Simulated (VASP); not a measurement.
Here is a VASP 6.6.1 calculation.

The input INCAR:

```
SYSTEM = Ti12H
PREC = Accurate
ENCUT = 520
EDIFF = 1E-7
ISMEAR = 0
SIGMA = 0.05
LREAL = .False.
LASPH = .True.
NELM = 60
ALGO = Normal
ISIF = 2
LWAVE = .False.
LCHARG = .False.
GGA = PE
IVDW = 12
NBANDS = 84
```

Contents of KPOINTS:

```
regular mesh
0
Gamma
  3 2 4
  0 0 0
```

File POSCAR:

```
Ti12H
1.0
    5.9000000000      0.0000000000      0.0000000000
   -4.4250000000      7.6643250000      0.0000000000
    0.0000000000      0.0000000000      4.6846000000
Ti H
12 1
Direct
    0.0019582377      0.0021694017     -0.0068859668
    0.1644493913      0.2182746687      0.4981872518
    0.0110379290      0.3286731708     -0.0037518678
    0.1717878263      0.5589021864      0.5044264185
    0.0061139014      0.6763050888     -0.0008137301
    0.1664805040      0.8909405590      0.4987689451
    0.4983994963     -0.0011073382     -0.0019472314
    0.6650497527      0.2170814781      0.5041337574
    0.4866818451      0.3278476578     -0.0018178713
    0.6600500196      0.5573333594      0.5069011228
    0.5024522888      0.6698631647      0.0022845067
    0.6662828383      0.8885685302      0.5018831917
    0.8313890468      0.4446258477      0.3744868292
```

Potentials or basis: VASP PAW PBE potentials, release 64 (Ti_sv, H).

Launch:

```bash
$ cat potpaw_PBE.64/Ti_sv/POTCAR potpaw_PBE.64/H/POTCAR > POTCAR
$ mpirun -np 1 vasp_std > vasp.out
```

Q: Estimate the band gap on the k mesh.

A: Zero (an odd number of electrons rules out a gap without spin polarisation).

Q: Predict the largest force.

A: 0.665 eV/Å.

Q: Predict the dispersion energy per atom.

A: -0.560 eV.

Stress tensor (GPa, compression positive):
```
-6.39 -0.09 -0.11
-0.09 -5.89  0.02
-0.11  0.02 -5.90
```

Caveat: the k points lie up to 0.41 Å⁻¹ apart, too coarse for converged energies and pressures of a metal.

The PBE+D3(BJ) single point behind this (13 atoms in its input) took 13 min on one MPI rank of Intel Xeon 8481C. The host was shared, so the time is rough.
